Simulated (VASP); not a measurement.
Set up this calculation in VASP 6.6.1, as the native input.

- Task: single point
- Functional: PBEsol
- Potentials or basis: VASP PAW PBE potentials, release 64 (O, Mg, Zn)
- Cutoff: 700 eV
- k mesh: 1 × 1 × 1, shifted
- Occupations: fermi-dirac, width 0.05 eV
- Spin: no spin polarisation
- Dipole correction: no
- Further INCAR settings: LREAL = Auto; ALGO = Normal; EDIFF = 1e-06; NBANDS = 186; ISYM = -1

The structure of Mg7ZnO8 lies in POSCAR:

```
Mg7ZnO8
1.0
    8.4415804388      0.0000000000      0.0000000000
    0.0000000000      8.4415804388      0.0000000000
    0.0000000000      0.0000000000      8.4415804388
O Mg Zn
32 28 4
Direct
    0.2501300000      0.0002440000      0.9992340000
    0.2501840000      0.0002160000      0.4999580000
    0.2501480000      0.5007650000      0.9992550000
    0.2501830000      0.5008120000      0.4999220000
    0.7496790000      0.0001000000      0.9965260000
    0.7497280000      0.9979000000      0.5023660000
    0.7496390000      0.5007210000      0.9965210000
    0.7498850000      0.5034040000      0.5025330000
    0.9995710000      0.2505320000      0.0002100000
    0.0022250000      0.2506380000      0.4994570000
    0.9995740000      0.7505310000      0.0000830000
    0.9996080000      0.7505910000      0.4991050000
    0.5002960000      0.2504870000      0.0001690000
    0.4977090000      0.2504180000      0.4991960000
    0.5003920000      0.7505350000      0.0026370000
    0.5002360000      0.7504200000      0.4964560000
    0.0025150000      0.0008650000      0.2498720000
    0.9998820000      0.0008290000      0.7494310000
    0.0024940000      0.5004340000      0.2498510000
    0.9998780000      0.5002750000      0.7494680000
    0.4973760000      0.0006320000      0.2496720000
    0.5001090000      0.0033510000      0.7494380000
    0.4974080000      0.5001080000      0.2496670000
    0.4999440000      0.4976550000      0.7492790000
    0.2498820000      0.2505080000      0.2495960000
    0.2498760000      0.2504980000      0.7498140000
    0.2498450000      0.7505080000      0.2495170000
    0.2473700000      0.7504480000      0.7495610000
    0.7499200000      0.2504530000      0.2476590000
    0.7501310000      0.2506180000      0.7525040000
    0.7500810000      0.7504930000      0.2494080000
    0.7525160000      0.7506240000      0.7497260000
    0.9996780000      0.0005370000      0.9997950000
    0.9993990000      0.0007270000      0.4993830000
    0.9996720000      0.5005230000      0.9997980000
    0.9994000000      0.5004190000      0.4994010000
    0.5002090000      0.0003490000      0.9996260000
    0.5004870000      0.0005310000      0.4994410000
    0.5001910000      0.5005910000      0.9996240000
    0.5004880000      0.5004710000      0.4994510000
    0.2500140000      0.2505070000      0.9998300000
    0.2500160000      0.2505230000      0.4995910000
    0.2501620000      0.7505030000      0.9995210000
    0.2501620000      0.7505040000      0.4996330000
    0.7498530000      0.2505170000      0.0000780000
    0.7497380000      0.7505200000      0.9995990000
    0.7497850000      0.7505500000      0.4993710000
    0.2500070000      0.0005630000      0.2496970000
    0.2501520000      0.0003940000      0.7494910000
    0.2500070000      0.5004540000      0.2496980000
    0.2501440000      0.5006370000      0.7494740000
    0.7497700000      0.0004880000      0.7494540000
    0.7497750000      0.5005800000      0.7494470000
    0.9991540000      0.2505440000      0.2500690000
    0.9997610000      0.2505610000      0.7495860000
    0.9996610000      0.7505390000      0.2496810000
    0.9998010000      0.7505430000      0.7494970000
    0.5007230000      0.2504670000      0.2499790000
    0.5001610000      0.2505040000      0.7495450000
    0.5002520000      0.7504870000      0.2496000000
    0.7498780000      0.2505480000      0.5005250000
    0.7498460000      0.0002420000      0.2492790000
    0.7498510000      0.5007720000      0.2493190000
    0.5001780000      0.7505020000      0.7494300000
```

These files were run (other wordings do the same):

INCAR

```
ALGO = Normal
EDIFF = 1E-6
ENCUT = 700
GGA = PS
GGA_COMPAT = F
ISIF = 2
ISMEAR = -1
ISYM = -1
LASPH = T
LCHARG = T
LELF = T
LREAL = Auto
LVHAR = T
LWAVE = F
NBANDS = 186
NELM = 120
PREC = Accurate
SIGMA = 0.05
```

KPOINTS

```
explicit points
1
Reciprocal
  0.25000000   0.25000000   0.25000000 1
```

Potentials or basis: VASP PAW PBE potentials, release 64 (O, Mg, Zn).

Command:

```console
$ cat potpaw_PBE.64/O/POTCAR potpaw_PBE.64/Mg/POTCAR potpaw_PBE.64/Zn/POTCAR > POTCAR
$ mpirun -np 1 vasp_std > vasp.out
```

Results of the run:

| Item | Value |
| --- | --- |
| Pressure | -0.5 GPa |
| Largest force | 0.065 eV/Å |
| Band gap on the k mesh | 4.59 eV |

Caveat: the PAW data sets were made with another functional, which shifts forces and pressure a little; a shifted mesh leaves out Γ, where band edges can lie.

Wall time 11 min on 1 thread of Intel(R) Xeon(R) 6975P-C (Granite Rapids), with other jobs on the host, peak memory 1 GiB.
